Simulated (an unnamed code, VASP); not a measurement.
# Two plane-wave programs on BN

```
B N
1.0
     4.42268    0.00000   -0.07740
     0.00000    4.42268    0.00000
    -0.04461    0.00000    2.54919
B N
4 4
Cartesian
  0.7485 3.6519 1.2611
  1.4406 1.4406 -0.0252
  2.9821 2.9821 -0.0522
  3.6296 0.7708 1.2107
  3.5716 3.5939 1.2117
  1.3826 3.0401 -0.0242
  3.0401 1.3826 -0.0532
  0.8065 0.8288 1.2601
```

Change from the starting cell: engineering shear strain xz -0.0350, normal strain along z +0.0000.

Alike in both runs: task single point; functional PBE; k mesh 6 × 6 × 10; occupations gaussian, width 0.05 eV; no spin polarisation.

|  | VASP | unnamed code |
| --- | --- | --- |
| version | VASP 6.6.1 | unnamed code |
| potentials or method | VASP PAW PBE potentials, release 64 (B, N) | scalar-relativistic, plane waves, PAW |
| plane-wave cutoff (eV) | 600 | 520 |
| valence electrons in the cell | 32 | 32 |

The unnamed code gave:

| Quantity | Value |
| --- | --- |
| gap on the k mesh at the Fermi level (eV) | 4.79 |
| least direct gap on the mesh (eV) | 5.88 |
| pressure (GPa) | 0.3 |
| traceless stress, the component that is largest in VASP (GPa) | 12.07 |
| rms of the force components (eV/Å) | 0.098 |

Q: What did VASP give for the same quantities?

A: gap on the k mesh at the Fermi level (eV): 4.78; least direct gap on the mesh (eV): 5.87; pressure (GPa): 0.4; traceless stress, the component that is largest in VASP (GPa): 12.12; rms of the force components (eV/Å): 0.102.

Atom by atom the forces differ by 0.004 eV/Å (rms over components).

Cost of the runs:

|  | VASP | unnamed code |
| --- | --- | --- |
| wall time | not given | 12 s |
| run on | 1 core | 2 threads |
| processor | Intel Xeon 8259CL | Arm Neoverse N1 |
| launch command | `mpirun -np 1 vasp_std > vasp.out` | `dft run input.yaml --threads 2 --pin off --max-ram 4096MiB --backend cpu --events-out ev --progress --plain --runs-dir out` |

Each time is that of a single run on a shared host, so it is rough. A time includes anything else that the run computed. The unnamed code was a development build. These times show the scale of the cost.
